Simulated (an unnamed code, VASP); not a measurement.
# Two plane-wave programs on SiC

INCAR

```
SYSTEM = SiC
  PREC = Accurate
  ENCUT = 520
  EDIFF = 1E-6
  ISMEAR = 0
  SIGMA = 0.05
  LREAL = .FALSE.
  LASPH = .TRUE.
  NELM = 100
  ALGO = Normal
  ISIF = 2
  LWAVE = .FALSE.
  LCHARG = .TRUE.
  GGA = CA
  LELF = .TRUE.
  LVHAR = .TRUE.
  NBANDS = 16
```

Contents of KPOINTS:

```
Automatic mesh
0
G
  12 12 6
  0 0 0
```

POSCAR

```
SiC
1.0
    3.1423316029      0.0000000000      0.0000000000
   -1.5711658015      2.7213389952      0.0000000000
    0.0000000000      0.0000000000      4.7449207204
Si C
2 2
Direct
    0.3333333333      0.6666666667      0.0046041256
    0.6666666667      0.3333333333      0.5046041256
    0.3333333333      0.6666666667      0.3654442382
    0.6666666667      0.3333333333      0.8654442382
```

Input for the unnamed code:

```yaml
crystal:
  lattice:
    - [3.1423316029, 0.0, 0.0]
    - [-1.5711658015, 2.7213389952, 0.0]
    - [0.0, 0.0, 4.7449207204]
  atoms:
    - { symbol: Si, position: [0.3333333333, 0.6666666667, 0.0046041256] }
    - { symbol: Si, position: [0.6666666667, 0.3333333333, 0.5046041256] }
    - { symbol: C, position: [0.3333333333, 0.6666666667, 0.3654442382] }
    - { symbol: C, position: [0.6666666667, 0.3333333333, 0.8654442382] }
basis:
  ecutwfc: 520.0
kpoints:
  mp_grid: { grid: [12, 12, 6] }
hamiltonian:
  xc: lda
  pseudopotentials: { kind: paw, paw: { folder: soft_1 } }
scf:
  occupations: { method: gaussian, width: 0.05 }
output:
  forces: true
  stress: true
  eigenvalues: true
```

Alike in both runs: task single point; functional LDA; k mesh 12 × 12 × 6; occupations gaussian, width 0.05 eV; no spin polarisation.

|  | VASP | unnamed code |
| --- | --- | --- |
| version | VASP 6.6.1 | unnamed code |
| potentials or method | VASP PAW LDA potentials, release 64 (Si, C), cutoff 520 eV | scalar-relativistic, plane waves, PAW |
| valence electrons in the cell | 16 | 16 |

|  | VASP | unnamed code | unnamed code less VASP |
| --- | --- | --- | --- |
| gap on the k mesh at the Fermi level (eV) | 2.04 | 2.05 | +0.009 |
| least direct gap on the mesh (eV) | 3.00 | 3.01 | +0.012 |
| pressure (GPa) | 6.3 | 5.9 | -0.38 |
| traceless stress, the component that is largest in VASP (GPa) | 46.78 | 46.63 | -0.150 |
| rms of the force components (eV/Å) | 1.965 | 1.965 | 0.0000 |

LDA's correlation is that of Perdew and Zunger in VASP and of Perdew and Wang (1992) in the unnamed code. Atom by atom the forces differ by 0.000 eV/Å (rms over components).

Cost of the runs:

|  | unnamed code | VASP |
| --- | --- | --- |
| wall time | 9.8 s | not given |
| run on | 1 thread | 1 core |
| processor | Arm Neoverse N1 | Intel Xeon 8259CL |
| launch command | `dft run input.yaml --threads 1 --pin off --max-ram 2048MiB --backend cpu --events-out ev --progress --plain --runs-dir out` | `mpirun -np 1 vasp_std > vasp.out` |

Each run was timed once on a shared host, so it is rough. A run may also have computed things that aren't shown. The unnamed code was a development build. These times show the scale of the cost.
